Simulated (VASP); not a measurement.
# ScZn (Pm-3m) in VASP: notebook

Runs on ScZn. Level: LDA. Tasks: vibrations by perturbation theory.

All numbers are computed with VASP 6.6.1; they aren't measurements. Logs are shortened: lines on timing, memory, paths and dates and some standing lists are left out, and cuts for length are marked.

**1. The cell of the first run**

Symmetry: Pm-3m, No. 221, cubic system. Conventional cell: a = 3.160 Å, b = 3.160 Å, c = 3.160 Å, α = 90.00°, β = 90.00°, γ = 90.00°. Sc (site symmetry m-3m) has 8 Zn at 2.74 Å and 6 Sc at 3.16 Å within 3.6 Å. Within 3.6 Å of Zn (site symmetry m-3m) lie 8 Sc at 2.74 Å and 6 Zn at 3.16 Å.

**2. Vibrations by perturbation theory, LDA**

INCAR reads:

```
SYSTEM = ScZn
PREC = Accurate
ENCUT = 520
EDIFF = 1E-8
ISMEAR = -1
SIGMA = 0.15
LREAL = .FALSE.
LASPH = .TRUE.
NELM = 100
ALGO = Fast
ISIF = 2
LWAVE = .FALSE.
LCHARG = .TRUE.
IBRION = 8
NSW = 1
```

KPOINTS reads:

```
regular mesh
0
G
  14 14 14
  0 0 0
```

POSCAR reads:

```
ScZn
1.0
    3.1597914039      0.0000000000      0.0000000000
    0.0000000000      3.1597914039      0.0000000000
    0.0000000000      0.0000000000      3.1597914039
Sc Zn
1 1
Direct
    0.0000000000      0.0000000000      0.0000000000
    0.5000000000      0.5000000000      0.5000000000
```

Potentials or basis: VASP PAW LDA potentials, release 64 (Sc_sv, Zn).

On the command line:

```sh
$ cat potpaw_LDA.64/Sc_sv/POTCAR potpaw_LDA.64/Zn/POTCAR > POTCAR
$ mpirun -np 1 vasp_std > vasp.out
```

OUTCAR:

```text
SYSTEM = ScZn
   PREC = Accurate
   ENCUT = 520
   EDIFF = 1E-8
   ISMEAR = -1
   LREAL = .FALSE.
   LASPH = .TRUE.
   NELM = 100
   ISIF = 2
   IBRION = 8
   NSW = 1

 ion  position               nearest neighbor table
   1  0.000  0.000  0.000-   2 2.74   2 2.74   2 2.74   2 2.74   2 2.74   2 2.74   2 2.74   2 2.74

   2  0.500  0.500  0.500-   1 2.74   1 2.74   1 2.74   1 2.74   1 2.74   1 2.74   1 2.74   1 2.74

  LATTYP: Found a simple cubic cell.
 ALAT       =     3.1597914039

  Lattice vectors:

 A1 = (   3.1597914039,   0.0000000000,   0.0000000000)
 A2 = (   0.0000000000,   3.1597914039,   0.0000000000)
 A3 = (   0.0000000000,   0.0000000000,   3.1597914039)

Analysis of symmetry for initial positions (statically):
=====================================================================
 Subroutine PRICEL returns:
 Original cell was already a primitive cell.

 Routine SETGRP: Setting up the symmetry group for a
 simple cubic supercell.

 Subroutine GETGRP returns: Found 48 space group operations
 (whereof 48 operations were pure point group operations)
 out of a pool of 48 trial point group operations.

The static configuration has the point symmetry O_h .

Analysis of symmetry for dynamics (positions and initial velocities):
=====================================================================
 Subroutine PRICEL returns:
 Original cell was already a primitive cell.

 Routine SETGRP: Setting up the symmetry group for a
 simple cubic supercell.

 Subroutine GETGRP returns: Found 48 space group operations
 (whereof 48 operations were pure point group operations)
 out of a pool of 48 trial point group operations.

The dynamic configuration has the point symmetry O_h .

 Subroutine INISYM returns: Found 48 space group operations
 (whereof 48 operations are pure point group operations),
 and found     1 'primitive' translations

----------------------------------------------------------------------------------------

                                     Primitive cell

[... 593 lines left out ...]
 -----------------------------------------------------------------------------
  energy-cutoff  :      520.00
  volume of cell :       31.55
      direct lattice vectors                 reciprocal lattice vectors
     3.159791404  0.000000000  0.000000000     0.316476587  0.000000000  0.000000000
     0.000000000  3.159791404  0.000000000     0.000000000  0.316476587  0.000000000
     0.000000000  0.000000000  3.159791404     0.000000000  0.000000000  0.316476587

 POSITION                                       TOTAL-FORCE (eV/Angst)
 -----------------------------------------------------------------------------------
      0.00000      0.00000      0.00000         0.000000      0.000000      0.000000
      1.57990      1.57990      1.57990         0.000000      0.000000      0.000000
 -----------------------------------------------------------------------------------
    total drift:                                0.000000      0.000000     -0.000000

  FREE ENERGIE OF THE ION-ELECTRON SYSTEM (eV)
  ---------------------------------------------------
  free  energy   TOTEN  =        -9.3726408011 eV

  energy  without entropy=       -9.2467317704  energy(sigma->0) =       -9.30968629

[... ionic steps 2 to 3 ...]

--------------------------------------- Ionic step        4  -------------------------------------------

------------------------ aborting loop because EDIFF is reached ----------------------------------------

[... ionic steps 5 to 6 ...]

--------------------------------------- Ionic step        7  -------------------------------------------

 Free energy of the ion-electron system (eV)
  ---------------------------------------------------
  ---------------------------------------------------
  free energy    TOTEN  =        -0.20875789 eV

  energy without entropy =       -0.20875788

------------------------ aborting loop because EDIFF is reached ----------------------------------------

 INTERNAL STRAIN TENSOR  FOR ION    2  DIRECTION 1   (eV/Angst):
 -----------------------------------------------------------------------------
     0.00850  0.00000 -0.00000
     0.00000  0.00066  0.00000
     0.00000  0.00000  0.00066

 INTERNAL STRAIN TENSOR FOR ION    2 for displacements in x,y,z  (eV/Angst):
          X           Y           Z          XY          YZ          ZX
  --------------------------------------------------------------------------------
  x     0.00000     0.00000     0.00000     0.00000     0.00000     0.00000
  y     0.00000     0.00000     0.00000     0.00000     0.00000     0.00000
  z     0.00000     0.00000     0.00000     0.00000     0.00000     0.00000

 SECOND DERIVATIVES (NOT SYMMETRIZED)
 ------------------------------------
               1X          1Y          1Z          2X          2Y          2Z
  1X    -5.813211   -0.000000    0.000000    5.813211    0.000000   -0.000000
  1Y    -0.000000   -5.813211   -0.000000    0.000000    5.813211    0.000000
  1Z     0.000000    0.000000   -5.813211   -0.000000   -0.000000    5.813211
  2X     5.902363    0.000000    0.000000   -5.902363   -0.000000   -0.000000
  2Y     0.000000    5.902363   -0.000000   -0.000000   -5.902363    0.000000
  2Z    -0.000000   -0.000000    5.902363    0.000000    0.000000   -5.902363

 Eigenvectors and eigenvalues of the dynamical matrix
 ----------------------------------------------------

   1 f  =    7.325599 THz    46.028096 2PiTHz  244.355680 cm-1    30.296229 meV
             X         Y         Z           dx          dy          dz
      0.000000  0.000000  0.000000     0.133581    0.753791    0.053510
      1.579896  1.579896  1.579896    -0.111607   -0.629791   -0.044707
[... 21 lines left out ...]
   6 f/i=    0.027429 THz     0.172342 2PiTHz    0.914937 cm-1     0.113438 meV
             X         Y         Z           dx          dy          dz
      0.000000  0.000000  0.000000    -0.134111    0.564222   -0.273422
      1.579896  1.579896  1.579896    -0.160516    0.675312   -0.327256

--------------------------------------------------------------------------------------------------------

 ELASTIC MODULI CONTR FROM IONIC RELAXATION (kBar)
 Direction    XX          YY          ZZ          XY          YZ          ZX
 --------------------------------------------------------------------------------
 XX           0.0000      0.0000      0.0000      0.0000      0.0000      0.0000
 YY           0.0000      0.0000      0.0000      0.0000      0.0000      0.0000
 ZZ           0.0000      0.0000      0.0000      0.0000      0.0000      0.0000
 XY           0.0000      0.0000      0.0000      0.0000      0.0000      0.0000
 YZ           0.0000      0.0000      0.0000      0.0000      0.0000      0.0000
 ZX           0.0000      0.0000      0.0000      0.0000      0.0000      0.0000
 --------------------------------------------------------------------------------
```

stdout:

```text
POSCAR found type information on POSCAR ScZn
 POSCAR found :  2 types and       2 ions
 scaLAPACK will be used
 LDA part: xc-table for (Slater(with rela. corr.)+CA(PZ))
 , standard interpolation
 POSCAR, INCAR and KPOINTS ok, starting setup
 FFT: planning ... GRIDC
 FFT: planning ... GRID_SOFT
 FFT: planning ... GRID
 WAVECAR not read
 entering main loop
 Linear response reoptimize wavefunctions to high precision
 Linear response DOF=           2
 Linear response progress:
 first order change of Fermi-energy   0.55177E-03
 force on displaced ion       1 direction 1 :  -5.813   0.000   0.000
 Linear response progress:
 first order change of Fermi-energy  -0.22231E-03
 force on displaced ion       2 direction 1 :  -5.902   0.000  -0.000
 Linear response finished
```

It took 5 min on 1 thread of Intel Xeon Platinum 8259CL at 2.50GHz (Skylake/Cascade Lake), shared host; peak memory 0.4 GiB.

What came out:

```yaml
Highest_phonon_frequency_at_Γ: 244 cm⁻¹
```

Phonon frequencies in cm⁻¹ (negative: imaginary):
```
              q point           frequencies
(0.000, 0.000, 0.000)  -1 -1 -1 244 244 244
```

Caveat: the cell stands under pressure or tension, which shifts response properties.

**3. Vibrations by perturbation theory, LDA**

This run uses another cell than the first one, of 16.75 Å³/atom.

INCAR: that of step 2 with these lines changed.

```diff
@@ -9,6 +9,6 @@
 NELM = 100
-ALGO = Fast
+ALGO = Normal
 ISIF = 2
 LWAVE = .FALSE.
-LCHARG = .TRUE.
+LCHARG = .FALSE.
 IBRION = 8
```

KPOINTS is that of step 2.

POSCAR reads:

```
ScZn
1.0
    3.2236197376      0.0000000000      0.0000000000
    0.0000000000      3.2236197376      0.0000000000
    0.0000000000      0.0000000000      3.2236197376
Sc Zn
1 1
Direct
    0.0000000000      0.0000000000      0.0000000000
    0.5000000000      0.5000000000      0.5000000000
```

Potentials or basis: VASP PAW LDA potentials, release 64 (Sc_sv, Zn).

On the command line:

```sh
$ cat potpaw_LDA.64/Sc_sv/POTCAR potpaw_LDA.64/Zn/POTCAR > POTCAR
$ mpirun -np 1 vasp_std > vasp.out
```

OUTCAR:

```text
SYSTEM = ScZn
   PREC = Accurate
   ENCUT = 520
   EDIFF = 1E-8
   ISMEAR = -1
   LREAL = .FALSE.
   LASPH = .TRUE.
   NELM = 100
   ISIF = 2
   IBRION = 8
   NSW = 1

 ion  position               nearest neighbor table
   1  0.000  0.000  0.000-   2 2.79   2 2.79   2 2.79   2 2.79   2 2.79   2 2.79   2 2.79   2 2.79

   2  0.500  0.500  0.500-   1 2.79   1 2.79   1 2.79   1 2.79   1 2.79   1 2.79   1 2.79   1 2.79

  LATTYP: Found a simple cubic cell.
 ALAT       =     3.2236197376

  Lattice vectors:

 A1 = (   3.2236197376,   0.0000000000,   0.0000000000)
 A2 = (   0.0000000000,   3.2236197376,   0.0000000000)
 A3 = (   0.0000000000,   0.0000000000,   3.2236197376)

Analysis of symmetry for initial positions (statically):
=====================================================================
 Subroutine PRICEL returns:
 Original cell was already a primitive cell.

 Routine SETGRP: Setting up the symmetry group for a
 simple cubic supercell.

 Subroutine GETGRP returns: Found 48 space group operations
 (whereof 48 operations were pure point group operations)
 out of a pool of 48 trial point group operations.

The static configuration has the point symmetry O_h .

Analysis of symmetry for dynamics (positions and initial velocities):
=====================================================================
 Subroutine PRICEL returns:
 Original cell was already a primitive cell.

 Routine SETGRP: Setting up the symmetry group for a
 simple cubic supercell.

 Subroutine GETGRP returns: Found 48 space group operations
 (whereof 48 operations were pure point group operations)
 out of a pool of 48 trial point group operations.

The dynamic configuration has the point symmetry O_h .

 Subroutine INISYM returns: Found 48 space group operations
 (whereof 48 operations are pure point group operations),
 and found     1 'primitive' translations

----------------------------------------------------------------------------------------

                                     Primitive cell

  volume of cell :      33.4990

  direct lattice vectors                    reciprocal lattice vectors
     3.223619738  0.000000000  0.000000000     0.310210286  0.000000000  0.000000000
     0.000000000  3.223619738  0.000000000     0.000000000  0.310210286  0.000000000
     0.000000000  0.000000000  3.223619738     0.000000000  0.000000000  0.310210286

  length of vectors
     3.223619738  3.223619738  3.223619738     0.310210286  0.310210286  0.310210286

  position of ions in fractional coordinates (direct lattice)
     0.000000000  0.000000000  0.000000000
     0.500000000  0.500000000  0.500000000

  ion indices of the primitive-cell ions
   primitive index   ion index
                 1           1
[... 142 lines left out ...]
     11       4.2374      0.74076
     12       4.2374      0.74076
     13       7.4909      0.00000
     14       7.4909      0.00000
[... 401 lines left out ...]
      2     -23.6163      2.00000
      3     -23.4872      2.00000
      4     -23.3734      2.00000
      5      -3.2321      2.00000
      6      -3.1649      2.00000
      7      -3.0561      2.00000
      8      -3.0214      2.00000
      9      -2.9955      2.00000
     10      -1.2323      2.00000
     11       2.5402      1.99996
     12       4.4256      0.28720
     13       5.2942      0.00102
     14       6.0324      0.00001
     15       7.0596      0.00000

 [... further k-points ...]

------------------------ aborting loop because EDIFF is reached ----------------------------------------

  FORCE on cell =-STRESS in cart. coord.  units (eV):
  Direction    XX          YY          ZZ          XY          YZ          ZX
  --------------------------------------------------------------------------------------
  -------------------------------------------------------------------------------------
  Total        0.7158897      0.7158897      0.7158897     -0.0000000      0.0000000      0.0000000
  in kB       34.2393334     34.2393334     34.2393334     -0.0000000      0.0000000      0.0000000
  external PRESSURE =      34.2393334 kB  Pullay stress =       0.0000000 kB

 VOLUME and BASIS-vectors are now :
 -----------------------------------------------------------------------------
  energy-cutoff  :      520.00
  volume of cell :       33.50
      direct lattice vectors                 reciprocal lattice vectors
     3.223619738  0.000000000  0.000000000     0.310210286  0.000000000  0.000000000
     0.000000000  3.223619738  0.000000000     0.000000000  0.310210286  0.000000000
     0.000000000  0.000000000  3.223619738     0.000000000  0.000000000  0.310210286

 POSITION                                       TOTAL-FORCE (eV/Angst)
 -----------------------------------------------------------------------------------
      0.00000      0.00000      0.00000         0.000000      0.000000      0.000000
      1.61181      1.61181      1.61181         0.000000      0.000000      0.000000
 -----------------------------------------------------------------------------------
    total drift:                                0.000000      0.000000     -0.000000

  FREE ENERGIE OF THE ION-ELECTRON SYSTEM (eV)
  ---------------------------------------------------
  free  energy   TOTEN  =        -9.4559877118 eV

  energy  without entropy=       -9.3295603320  energy(sigma->0) =       -9.39277402

[... ionic steps 2 to 3 ...]

--------------------------------------- Ionic step        4  -------------------------------------------

------------------------ aborting loop because EDIFF is reached ----------------------------------------

[... ionic steps 5 to 6 ...]

--------------------------------------- Ionic step        7  -------------------------------------------

 Free energy of the ion-electron system (eV)
  ---------------------------------------------------
  ---------------------------------------------------
  free energy    TOTEN  =        -0.20910654 eV

  energy without entropy =       -0.20910653

------------------------ aborting loop because EDIFF is reached ----------------------------------------

 INTERNAL STRAIN TENSOR  FOR ION    2  DIRECTION 1   (eV/Angst):
 -----------------------------------------------------------------------------
     0.00653  0.00000 -0.00000
     0.00000  0.00121 -0.00000
     0.00000 -0.00000  0.00121

 INTERNAL STRAIN TENSOR FOR ION    2 for displacements in x,y,z  (eV/Angst):
          X           Y           Z          XY          YZ          ZX
  --------------------------------------------------------------------------------
  x     0.00000     0.00000     0.00000     0.00000     0.00000     0.00000
  y     0.00000     0.00000     0.00000     0.00000     0.00000     0.00000
  z     0.00000     0.00000     0.00000     0.00000     0.00000     0.00000

 SECOND DERIVATIVES (NOT SYMMETRIZED)
 ------------------------------------
               1X          1Y          1Z          2X          2Y          2Z
  1X    -4.776196   -0.000000   -0.000000    4.776196    0.000000    0.000000
  1Y    -0.000000   -4.776196   -0.000000    0.000000    4.776196    0.000000
  1Z    -0.000000   -0.000000   -4.776196    0.000000    0.000000    4.776196
  2X     4.829380   -0.000000    0.000000   -4.829380    0.000000   -0.000000
  2Y    -0.000000    4.829380   -0.000000    0.000000   -4.829380    0.000000
  2Z    -0.000000   -0.000000    4.829380    0.000000    0.000000   -4.829380

 Eigenvectors and eigenvalues of the dynamical matrix
 ----------------------------------------------------

   1 f  =    6.634453 THz    41.685495 2PiTHz  221.301515 cm-1    27.437879 meV
             X         Y         Z           dx          dy          dz
      0.000000  0.000000  0.000000     0.000000    0.768058    0.000000
      1.611810  1.611810  1.611810     0.000000   -0.640380    0.000000
[... 21 lines left out ...]
   6 f/i=    0.018067 THz     0.113519 2PiTHz    0.602657 cm-1     0.074720 meV
             X         Y         Z           dx          dy          dz
      0.000000  0.000000  0.000000     0.000000    0.000000   -0.640380
      1.611810  1.611810  1.611810    -0.000000    0.000000   -0.768058

--------------------------------------------------------------------------------------------------------

 ELASTIC MODULI CONTR FROM IONIC RELAXATION (kBar)
 Direction    XX          YY          ZZ          XY          YZ          ZX
 --------------------------------------------------------------------------------
 XX           0.0000      0.0000      0.0000      0.0000      0.0000      0.0000
 YY           0.0000      0.0000      0.0000      0.0000      0.0000      0.0000
 ZZ           0.0000      0.0000      0.0000      0.0000      0.0000      0.0000
 XY           0.0000      0.0000      0.0000      0.0000      0.0000      0.0000
 YZ           0.0000      0.0000      0.0000      0.0000      0.0000      0.0000
 ZX           0.0000      0.0000      0.0000      0.0000      0.0000      0.0000
 --------------------------------------------------------------------------------
```

OSZICAR:

```text
N       E                     dE             d eps       ncg     rms          rms(c)
DAV:   1     0.154867517950E+03    0.15487E+03   -0.11042E+04  3640   0.195E+03
DAV:   2    -0.419733412910E+01   -0.15906E+03   -0.15796E+03  3761   0.479E+02
DAV:   3    -0.104772204320E+02   -0.62799E+01   -0.62162E+01  5752   0.106E+02
[... 45 lines left out ...]
RMM:   6    -0.209105047807E+00   -0.74522E-05   -0.18319E-06 15937   0.660E-03    0.743E-04
RMM:   7    -0.209107294008E+00   -0.22462E-05   -0.35307E-07 15368   0.269E-03    0.133E-04
RMM:   8    -0.209107095790E+00    0.19822E-06   -0.75235E-08 15814   0.126E-03    0.711E-05
RMM:   9    -0.209106541148E+00    0.55464E-06   -0.15366E-08 15727   0.592E-04    0.264E-05
RMM:  10    -0.209106542001E+00   -0.85274E-09   -0.28505E-09 15428   0.240E-04    0.120E-05
 Linear response finished
```

It took 4 min on 1 thread of Intel Xeon Platinum 8259CL at 2.50GHz (Skylake/Cascade Lake), shared host; peak memory 0.41 GiB.

What came out:

- Highest phonon frequency at Γ: 221 cm⁻¹

Phonon frequencies in cm⁻¹ (negative: imaginary):
```tsv
q point	frequencies
(0.000, 0.000, 0.000)	-1 -1 -1 221 221 221
```

Caveat: the cell stands under pressure or tension, which shifts response properties.

(Continued in part 2 of 2.)
